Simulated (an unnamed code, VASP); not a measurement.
# SnO2 in VASP and in the unnamed code

The input INCAR:

```
SYSTEM = SnO2
  PREC = Accurate
  ENCUT = 600
  EDIFF = 1E-7
  ISMEAR = -1
  SIGMA = 0.05
  LREAL = .False.
  LASPH = .True.
  NELM = 60
  ALGO = Normal
  ISIF = 3
  LWAVE = .False.
  LCHARG = .False.
  GGA = PE
  IBRION = 2
  NSW = 60
  EDIFFG = -0.005
```

Contents of KPOINTS:

```
Automatic mesh
0
Gamma
  8 8 11
  0 0 0
```

Contents of POSCAR:

```
SnO2
1.0
    4.5821571838      0.0000000000      0.0000000000
    0.0000000000      4.5821571838      0.0000000000
    0.0000000000      0.0000000000      3.0242237413
Sn O
2 4
Direct
    0.0000000000      0.0000000000      0.0000000000
    0.5000000000      0.5000000000      0.5000000000
    0.3050000000      0.3050000000      0.0000000000
    0.6950000000      0.6950000000      0.0000000000
    0.8050000000      0.1950000000      0.5000000000
    0.1950000000      0.8050000000      0.5000000000
```

Input for the unnamed code:

```yaml
crystal:
  lattice:
    - [4.5821571838, 0.0, 0.0]
    - [0.0, 4.5821571838, 0.0]
    - [0.0, 0.0, 3.0242237413]
  atoms:
    - { symbol: Sn, position: [0.0, 0.0, 0.0] }
    - { symbol: Sn, position: [0.5, 0.5, 0.5] }
    - { symbol: O, position: [0.305, 0.305, 0.0] }
    - { symbol: O, position: [0.695, 0.695, 0.0] }
    - { symbol: O, position: [0.805, 0.195, 0.5] }
    - { symbol: O, position: [0.195, 0.805, 0.5] }
kpoints:
  mp_grid: { grid: [8, 8, 11] }
scf:
  occupations: { method: fermi_dirac, width: 0.05 }
hamiltonian:
  xc: pbe
  pseudopotentials: { kind: paw }
output:
  forces: true
  stress: true
relax:
  f_tol: 0.005
  max_steps: 40
  cell: {}
```

Alike in both runs: task relaxation of cell and atoms; functional PBE; k mesh 8 × 8 × 11; occupations fermi-dirac, width 0.05 eV; no spin polarisation.

```csv
,VASP,unnamed code
version,VASP 6.6.1,unnamed code
potentials or method,"VASP PAW PBE potentials, release 64 (Sn_d, O)","PAW with the unnamed code's default frozen-core files, scalar-relativistic"
plane-wave cutoff (eV),600,420
valence electrons in the cell,52,52
```

The unnamed code gave:

```
relaxed volume (Å³/atom)                                        : 12.58
relaxed length of the cell vector where the two differ most in proportion (Å) : 3.238
```

Question: What did VASP give for the same quantities?

Answer: Relaxed volume (Å³/atom): 12.62; relaxed length of the cell vector where the two differ most in proportion (Å): 3.242.

Noted on VASP's run: the volume moved by over 15 %.

How long it took:

|  | VASP | unnamed code |
| --- | --- | --- |
| wall time | not given | 80 s |
| run on | 1 core | 2 threads |
| processor | AMD EPYC 9R14 (Zen 4) | Intel Xeon at 2.5 GHz (Skylake/Cascade Lake) |
| launch command | `mpirun -np 1 vasp_std > vasp.out` | `dft run input.yaml --threads 2 --pin off --max-ram 5120MiB --backend cpu --events-out ev --progress --plain --runs-dir out` |

Each time is that of a single run on a host shared with other jobs, which can slow it. The unnamed code's time covers its whole relaxation, of 10 steps. The unnamed code was a development build.
